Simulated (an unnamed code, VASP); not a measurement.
## One calculation of MoS2, two programs

Contents of INCAR:

```
SYSTEM = MoS2
PREC = Accurate
ENCUT = 500
EDIFF = 1E-6
ISMEAR = 0
SIGMA = 0.05
LREAL = .False.
LASPH = .True.
NELM = 120
ALGO = Normal
ISIF = 2
LWAVE = .False.
LCHARG = .True.
GGA = PE
LELF = .True.
LVHAR = .True.
NBANDS = 35
GGA_COMPAT = .False.
```

File KPOINTS:

```
Automatic mesh
0
Gamma
  10 10 2
  0 0 0
```

POSCAR

```
MoS2
1.0
   -3.1855822414      0.0000000000      0.0000000000
   -1.5927911207     -2.7587951469      0.0000000000
   -3.5837800216     -2.0690963602     14.5104568311
Mo S
2 4
Direct
    0.1458333333      0.1458333333      0.2500000000
    0.1041666667      0.1041666667      0.7500000000
   -0.1484030445     -0.1484030445      0.6423151704
    0.5599302889      0.5599302889      0.1423151704
   -0.3099302889     -0.3099302889      0.8576848296
    0.3984030445      0.3984030445      0.3576848296
```

Input for the unnamed code:

```yaml
crystal:
  lattice:
    - [-3.1855822414, 0.0, 0.0]
    - [-1.5927911207, -2.7587951469, 0.0]
    - [-3.5837800216, -2.0690963602, 14.5104568311]
  atoms:
    - { symbol: Mo, position: [0.1458333333, 0.1458333333, 0.25] }
    - { symbol: Mo, position: [0.1041666667, 0.1041666667, 0.75] }
    - { symbol: S, position: [-0.1484030445, -0.1484030445, 0.6423151704] }
    - { symbol: S, position: [0.5599302889, 0.5599302889, 0.1423151704] }
    - { symbol: S, position: [-0.3099302889, -0.3099302889, 0.8576848296] }
    - { symbol: S, position: [0.3984030445, 0.3984030445, 0.3576848296] }
basis:
  ecutwfc: 420
kpoints:
  mp_grid: { grid: [10, 10, 2] }
hamiltonian:
  xc: pbe
scf:
  occupations: { method: gaussian, width: 0.05 }
output:
  forces: true
  stress: true
  eigenvalues: true
```

Alike in both runs: task single point; functional PBE; k mesh 10 × 10 × 2; occupations gaussian, width 0.05 eV; no spin polarisation.

```csv
,VASP,unnamed code
version,VASP 6.6.1,unnamed code
potentials or method,"VASP PAW PBE potentials, release 64 (Mo_sv, S)","scalar-relativistic, plane waves, PAW"
plane-wave cutoff (eV),500,420
valence electrons in the cell,52,52
```

The unnamed code gave:

```
gap on the k mesh at the Fermi level (eV)                     : 1.53
least direct gap on the mesh (eV)                             : 1.91
pressure (GPa)                                                : 0.0
traceless stress, the component that is largest in VASP (GPa) : 0.08
rms of the force components (eV/Å)                            : 0.005
```

Question: Which values does VASP return?

Answer: gap on the k mesh at the Fermi level (eV): 1.54; least direct gap on the mesh (eV): 1.91; pressure (GPa): -0.1; traceless stress, the component that is largest in VASP (GPa): 0.04; rms of the force components (eV/Å): 0.010.

Atom by atom the forces differ by 0.006 eV/Å (rms over components). With one functional, cell and mesh, what is left measures potentials, basis and numerics.

Cost of the runs:

|  | unnamed code | VASP |
| --- | --- | --- |
| wall time | 3.9 s | not given |
| run on | 2 threads | 1 core |
| processor | virtual AMD Turin (Zen 5) | virtual AMD Turin |
| launch command | `dft run input.yaml --threads 2 --pin off --max-ram 5120MiB --backend cpu --events-out ev --progress --plain --runs-dir out` | `mpirun -np 1 vasp_std > vasp.out` |

Each run was timed once on a host shared with other jobs, which can slow it. A time includes anything else that the run computed. The unnamed code was a development build.
